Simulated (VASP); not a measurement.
# Mg4Si in VASP: single point with PBE

Aim: the single point of Mg4Si with PBE.

Program: VASP 6.6.1. These are calculated values, not measurements. Logs are shortened: lines on timing, memory, paths and dates and some standing lists are left out, and cuts for length are marked.

## Step 1: The cell of the first run

The cell holds a slab with vacuum, 5 atoms: a = 3.210 Å, b = 3.210 Å, c = 23.215 Å, α = 90.00°, β = 90.00°, γ = 120.00°.

## Step 2: Single point, PBE

The input, INCAR:

```
PREC     = Accurate       # precision mode
ENCUT    = 520            # plane-wave cutoff, eV
EDIFF    = 1E-6           # SCF threshold, eV
ISMEAR   = 0              # smearing method
SIGMA    = 0.1            # smearing width, eV
LREAL    = False          # projectors in reciprocal space
LASPH    = True           # aspherical terms in the spheres
NELM     = 120            # most SCF steps
ALGO     = Normal         # electronic algorithm
ISIF     = 2              # what is computed and relaxed
LWAVE    = False          # write WAVECAR
LCHARG   = False          # write CHGCAR
LDIPOL   = True         
IDIPOL   = 3            
DIPOL    = 0.5 0.5 0.391
GGA      = PE             # functional
NBANDS   = 14             # bands
GGA_COMPAT= False        
NELMDL   = -8
```

The input, KPOINTS:

```
Automatic mesh
0
Gamma
  9 9 1
```

The input, POSCAR:

```
Mg4Si
1.0
    3.2100692859      0.0000000000      0.0000000000
   -1.6050346429      2.7800015495      0.0000000000
    0.0000000000      0.0000000000     23.2147784313
Mg Si
4 1
Direct
    0.6666666667      0.3333333333      0.1723040352
    0.3333333333      0.6666666666      0.2829644272
    0.6666666667      0.3333333333      0.3920793237
    0.3333333333      0.6666666666      0.5046258988
    0.3333333333      1.1666666666      0.6014030776
```

Potentials or basis: VASP PAW PBE potentials, release 64 (Mg, Si).

Started as:

```bash
cat potpaw_PBE.64/Mg/POTCAR potpaw_PBE.64/Si/POTCAR > POTCAR
mpirun -np 1 vasp_std > vasp.out
```

OUTCAR:

```text
PREC = Accurate
   ENCUT = 520
   EDIFF = 1E-6
   ISMEAR = 0
   LREAL = False
   LASPH = True
   NELM = 120
   ISIF = 2
   GGA = PE
   NELMDL = -8

 ion  position               nearest neighbor table
   1  0.667  0.333  0.172-   2 3.17   2 3.17   2 3.17
   2  0.333  0.667  0.283-   3 3.14   3 3.14   3 3.14   1 3.17   1 3.17   1 3.17
   3  0.667  0.333  0.392-   2 3.14   2 3.14   2 3.14   4 3.20   4 3.20   4 3.20
   4  0.333  0.667  0.505-   5 2.76   5 2.76   3 3.20   3 3.20   3 3.20
   5  0.333  0.167  0.601-   4 2.76   4 2.76

  LATTYP: Found a hexagonal cell.
 ALAT       =     3.2100692859
 C/A-ratio  =     7.2318621075

  Lattice vectors:

 A1 = (   3.2100692859,   0.0000000000,   0.0000000000)
 A2 = (  -1.6050346429,   2.7800015495,   0.0000000000)
 A3 = (   0.0000000000,   0.0000000000,  23.2147784313)

Analysis of symmetry for initial positions (statically):
=====================================================================
 Subroutine PRICEL returns:
 Original cell was already a primitive cell.

 Routine SETGRP: Setting up the symmetry group for a
 hexagonal supercell.

 Subroutine GETGRP returns: Found  2 space group operations
 (whereof  2 operations were pure point group operations)
 out of a pool of 24 trial point group operations.

The static configuration has the point symmetry C_1h.

Analysis of symmetry for dynamics (positions and initial velocities):
=====================================================================
 Subroutine PRICEL returns:
 Original cell was already a primitive cell.

 Routine SETGRP: Setting up the symmetry group for a
 hexagonal supercell.

 Subroutine GETGRP returns: Found  2 space group operations
 (whereof  2 operations were pure point group operations)
 out of a pool of 24 trial point group operations.

The dynamic configuration has the point symmetry C_1h.

 Subroutine INISYM returns: Found  2 space group operations
 (whereof  2 operations are pure point group operations),
 and found     1 'primitive' translations

----------------------------------------------------------------------------------------

                                     Primitive cell

  volume of cell :     207.1686

  direct lattice vectors                    reciprocal lattice vectors
     3.210069286  0.000000000  0.000000000     0.311519756  0.179856015  0.000000000
    -1.605034643  2.780001550  0.000000000     0.000000000  0.359712030  0.000000000
     0.000000000  0.000000000 23.214778431     0.000000000  0.000000000  0.043076009

  length of vectors
     3.210069286  3.210069286 23.214778431     0.359712030  0.359712030  0.043076009

  position of ions in fractional coordinates (direct lattice)
     0.666666667  0.333333333  0.172304035
     0.333333333  0.666666667  0.282964427
     0.666666667  0.333333333  0.392079324
     0.333333333  0.666666667  0.504625899
     0.333333333  0.166666667  0.601403078

  ion indices of the primitive-cell ions
   primitive index   ion index
                 1           1
                 2           2
                 3           3
                 4           4
                 5           5

----------------------------------------------------------------------------------------

 KPOINTS: Automatic mesh

Automatic generation of k-mesh.
 Grid dimensions read from file:
 generate k-points for:    9    9    1

 Generating k-lattice:

  Cartesian coordinates                     Fractional coordinates (reciprocal lattice)
     0.034613306  0.019984002  0.000000000     0.111111111  0.000000000  0.000000000
     0.000000000  0.039968003  0.000000000     0.000000000  0.111111111  0.000000000
     0.000000000  0.000000000  0.043076009     0.000000000  0.000000000  1.000000000

  Length of vectors
     0.039968003  0.039968003  0.043076009

  Shift w.r.t. Gamma in fractional coordinates (k-lattice)
     0.000000000  0.000000000  0.000000000

 Subroutine IBZKPT returns following result:
 ===========================================

 Found     25 irreducible k-points:

 Following reciprocal coordinates:
            Coordinates               Weight
  0.000000  0.000000  0.000000      1.000000
  0.111111  0.000000  0.000000      2.000000
  0.000000  0.111111  0.000000      4.000000
  0.222222 -0.000000  0.000000      2.000000
  0.000000  0.222222  0.000000      4.000000
  0.333333  0.000000  0.000000      2.000000
[... 16 lines left out ...]
 -0.222222 -0.444444  0.000000      4.000000
  0.444444  0.333333  0.000000      4.000000
   k-points           NKPTS =     25   k-points in BZ     NKDIM =     25   number of bands    NBANDS=     14
   number of dos      NEDOS =    301   number of ions     NIONS =      5
   total plane-waves  NPLWV = 103680
   dimension x,y,z NGX =    24 NGY =   24 NGZ =  180
   dimension x,y,z NGXF=    48 NGYF=   48 NGZF=  360
   ions per type =               4   1
   NGX,Y,Z   is equivalent  to a cutoff of  12.43, 12.43, 12.89 a.u.
   NGXF,Y,Z  is equivalent  to a cutoff of  24.86, 24.86, 25.78 a.u.
 SYSTEM =  unknown system
   PREC   = accura    normal or accurate (medium, high low for compatibility)
   ISTART =      0    job   : 0-new  1-cont  2-samecut
   ICHARG =      2    charge: 1-file 2-atom 10-const
   ISPIN  =      1    spin polarized calculation?
   LNONCOLLINEAR =      F non collinear calculations
   LSORBIT =      F    spin-orbit coupling
   LASPH  =      T    aspherical Exc in radial PAW
   ENCUT  =  520.0 eV  38.22 Ry    6.18 a.u.   5.97  5.97 43.16*2*pi/ulx,y,z
   NELM   =    120;   NELMIN=  2; NELMDL= -8     # of ELM steps
   EDIFF  = 0.1E-05   stopping-criterion for ELM
   LREAL  =      F    real-space projection
   EDIFFG = 0.1E-04   stopping-criterion for IOM
   NSW    =      0    number of steps for IOM
   IBRION =     -1    ionic relax: 0-MD 1-quasi-New 2-CG
   NFREE  =      0    steps in history (QN), initial steepest desc. (CG)
   ISIF   =      2    stress and relaxation
   ISYM   =      2    0-nonsym 1-usesym 2-fastsym
   POTIM  = 0.5000    time-step for ionic-motion
   TEBEG  =    0.0;   TEEND  =   0.0 temperature during run
   PSTRESS=    0.0 pullay stress
   NELECT =      12.0000    total number of electrons
   NUPDOWN=      -1.0000    fix difference up-down
   EMIN   =  10.00;   EMAX   =-10.00  energy-range for DOS
   EFERMI =   0.00;   METHOD = LEGACY
   ISMEAR =     0;   SIGMA  =   0.10  broadening in eV -4-tet -1-fermi 0-gaus
   EFERMI_NEDOS =   21; number of points for ismear=-14 and -15
   IALGO  =     38    algorithm
   IMIX   =      4    mixing-type and parameters
     AMIX     =   0.40;   BMIX     =  1.00
     AMIX_MAG =   1.60;   BMIX_MAG =  1.00
  volume/ion in A,a.u.               =      41.43       279.61
  Fermi-wavevector in a.u.,A,eV,Ry     =   0.633423  1.196996  5.458996  0.401225
  Thomas-Fermi vector in A             =   1.697074
   LORBIT       =      0    0 simple, 1 ext, 2 COOP (PROOUT), +10 PAW based schemes
   GGA     = PE    functional components
   LHFCALC =     F    Hartree Fock is set to
   AEXX    =    0.0000 exact exchange contribution
   IVDW    =     0    specifies the selected vdW correction
   LEPSILON=     F    determine dielectric tensor
   LRPA    =     F    only Hartree local field effects (RPA)
 non-spin polarized calculation
 Gauss-broadening in eV      SIGMA  =   0.10
  energy-cutoff  :      520.00
  volume of cell :      207.17
 maximum number of plane-waves:      5628
   NGX = 11   NGY = 11   NGZ = 87

 dipolmoment           0.000000      0.000000     -0.000030 electrons x Angstroem

 number of electron      12.0000000 magnetization

 dipolmoment           0.000000      0.000000      0.060811 electrons x Angstroem

 Free energy of the ion-electron system (eV)
  ---------------------------------------------------
  ext. energy  EPLUGINS =         0.00000000
  ---------------------------------------------------
  free energy    TOTEN  =        -9.86211305 eV

  energy without entropy =       -9.85182722  energy(sigma->0) =       -9.85697013

 E-fermi :  -0.2334     XC(G=0):  -5.3963

 val. band max:       -0.2353917362   @ k =   0.4444   0.1111   0.0000
 cond. band min:      -0.1907989093   @ k =   0.4444  -0.0000   0.0000
 fundamental gap:      0.0445928268
 Fermi energy:        -0.2334267790

 k-point     1 :       0.0000    0.0000    0.0000
  band No.  band energies     occupation
      1      -9.5140      2.00000
      2      -6.7771      2.00000
      3      -5.8975      2.00000
      4      -4.6289      2.00000
      5      -3.0935      2.00000
      6      -1.5830      2.00000
      7       0.5898      0.00000
      8       2.4585      0.00000
      9       3.5167      0.00000
     10       4.6992      0.00000
     11       4.9972      0.00000
     12       5.3809      0.00000
     13       5.7178      0.00000
     14       7.1578      0.00000

 k-point     2 :       0.1111    0.0000    0.0000
  band No.  band energies     occupation
      1      -9.2948      2.00000
      2      -6.5373      2.00000
      3      -5.6604      2.00000
      4      -4.3959      2.00000
      5      -2.8676      2.00000
      6      -1.3658      2.00000
      7       0.8055      0.00000
      8       2.6791      0.00000
      9       3.7451      0.00000
     10       4.0995      0.00000
     11       4.9053      0.00000
     12       4.9325      0.00000
     13       5.2187      0.00000
     14       7.2912      0.00000

 k-point     3 :       0.0000    0.1111    0.0000
  band No.  band energies     occupation
      1      -9.2931      2.00000
      2      -6.5373      2.00000
      3      -5.6604      2.00000
      4      -4.3961      2.00000
      5      -2.8682      2.00000
      6      -1.3649      2.00000
      7       0.8098      0.00000
      8       2.6799      0.00000
      9       3.7297      0.00000
     10       3.9356      0.00000
     11       4.9101      0.00000
     12       5.1463      0.00000
     13       5.2306      0.00000
     14       7.3274      0.00000
[... 324 lines left out ...]
 k-point    23 :      -0.2222   -0.4444    0.0000
  band No.  band energies     occupation
      1      -5.7957      2.00000
      2      -2.7940      2.00000
      3      -2.3153      2.00000
      4      -1.5282      2.00000
      5      -0.6274      2.00000
      6      -0.4750      1.99937
      7      -0.3069      1.70134
      8       0.6525      0.00000
      9       0.8994      0.00000
     10       1.6851      0.00000
     11       1.9134      0.00000
     12       2.5109      0.00000
     13       2.9458      0.00000
     14       3.7321      0.00000

 k-point    24 :       0.4444    0.3333    0.0000
  band No.  band energies     occupation
      1      -5.8246      2.00000
      2      -2.7133      2.00000
      3      -2.3119      2.00000
      4      -1.5283      2.00000
      5      -0.6475      2.00000
      6      -0.4454      1.99728
      7      -0.3305      1.83041
      8       0.6238      0.00000
      9       0.9122      0.00000
     10       1.5567      0.00000
     11       1.9175      0.00000
     12       2.6241      0.00000
     13       2.8643      0.00000
     14       3.6584      0.00000

 [... further k-points ...]

------------------------ aborting loop because EDIFF is reached ----------------------------------------

 vacuum level on the upper side and lower side of the slab       (xc-potential included)         0.469        -0.783

  FORCE on cell =-STRESS in cart. coord.  units (eV):
  Direction    XX          YY          ZZ          XY          YZ          ZX
  --------------------------------------------------------------------------------------
  -------------------------------------------------------------------------------------
  Total       -2.8295722     -2.6162800      0.0234214     -0.1847165      0.0974997      0.1688743
  in kB      -21.8830256    -20.2334906      0.1811339     -1.4285392      0.7540318      1.3060213
  external PRESSURE =     -13.9784608 kB  Pullay stress =       0.0000000 kB

 VOLUME and BASIS-vectors are now :
 -----------------------------------------------------------------------------
  energy-cutoff  :      520.00
  volume of cell :      207.17
      direct lattice vectors                 reciprocal lattice vectors
     3.210069286  0.000000000  0.000000000     0.311519756  0.179856015  0.000000000
    -1.605034643  2.780001550  0.000000000     0.000000000  0.359712030  0.000000000
     0.000000000  0.000000000 23.214778431     0.000000000  0.000000000  0.043076009

 POSITION                                       TOTAL-FORCE (eV/Angst)
 -----------------------------------------------------------------------------------
      1.60503      0.92667      4.00000        -0.004877     -0.002816     -0.049009
      0.00000      1.85333      6.56896         0.000597      0.000345      0.047003
      1.60503      0.92667      9.10203        -0.024681     -0.014250      0.027863
      0.00000      1.85333     11.71478        -0.002608     -0.001506     -0.008618
      0.80252      0.46333     13.96144         0.031569      0.018226     -0.017239
 -----------------------------------------------------------------------------------
    total drift:                               -0.000211     -0.000122     -0.000127

  FREE ENERGIE OF THE ION-ELECTRON SYSTEM (eV)
  ---------------------------------------------------
  free  energy   TOTEN  =        -9.8621130536 eV

  energy  without entropy=       -9.8518272158  energy(sigma->0) =       -9.85697013

 vacuum level on the upper side and lower side of the slab         4.564         3.263
```

It took 84 s on 1 thread of Intel Xeon 8481C, shared host; peak memory 0.34 GiB.

What came out:

| Item | Value |
| --- | --- |
| Free energy | -9.8621 eV |
| Largest force | 0.049 eV/Å |
| Band gap on the k mesh | zero (bands 6 and 7 overlap by 0.26 eV) |

Forces on the atoms (eV/Å):
```
Mg  -0.005 -0.003 -0.049
Mg   0.001  0.000  0.047
Mg  -0.025 -0.014  0.028
Mg  -0.003 -0.002 -0.009
Si   0.032  0.018 -0.017
```

Levels at points of the mesh, in eV from the Fermi level:
```csv
k point,band 3,band 4,band 5,band 6,band 7,band 8,band 9,band 10
"(0.00, 0.00, 0.00)",-5.66,-4.40,-2.86,-1.35,0.82,2.69,3.75,4.93
```

The gap in the log of VASP goes by the Fermi energy; the results here count the filled bands.